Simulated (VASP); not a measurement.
The system is P, a slab with vacuum.

```
CELL_PARAMETERS angstrom
3.31043 0.00000 0.00000
0.00000 4.55777 0.00000
0.00000 0.00000 28.40870
ATOMIC_POSITIONS crystal
P 0.50000 0.91372 0.26400
P 0.00000 0.58628 0.26400
P 0.50000 0.08628 0.33874
P 0.00000 0.41372 0.33874
P 0.00000 0.91372 0.46263
P 0.50000 0.58628 0.46263
P 0.00000 0.08628 0.53737
P 0.50000 0.41372 0.53737
P 0.50000 0.91372 0.66126
P 0.00000 0.58628 0.66126
P 0.50000 0.08628 0.73600
P 0.00000 0.41372 0.73600
```

Base run:

| Property | Result |
| --- | --- |
| Program | VASP 6.6.1 |
| Functional | PBE |
| Potentials or basis | VASP PAW PBE potentials, release 64 (P) |
| Cutoff | 520 eV |
| k mesh | 10 × 8 × 1 |
| Occupations | gaussian, width 0.05 eV |
| Spin | no spin polarisation |

Its results: band gap on the k mesh 0.40 eV; largest force 0.091 eV/Å.

Q: The run is repeated on the same cell with these changes: further incar settings from ALGO = Normal; EDIFF = 1e-06; NBANDS = 42 to ALGO = Normal; EDIFF = 1e-07; NBANDS = 42; EFIELD = 0.3. What comes out?

A: Band gap on the k mesh 0.14 eV; largest force 0.092 eV/Å.

A k mesh can miss the band edges.

Time and hardware: of two timed runs behind this (PBE single point; inputs of 12 atoms), the shorter took 3.9 min of wall time and the longer 11 min, on 2 MPI ranks of Intel Xeon 6975P-C (Granite Rapids). Launch command: `mpirun -np 2 vasp_std > vasp.out`. The hosts were shared with other jobs.
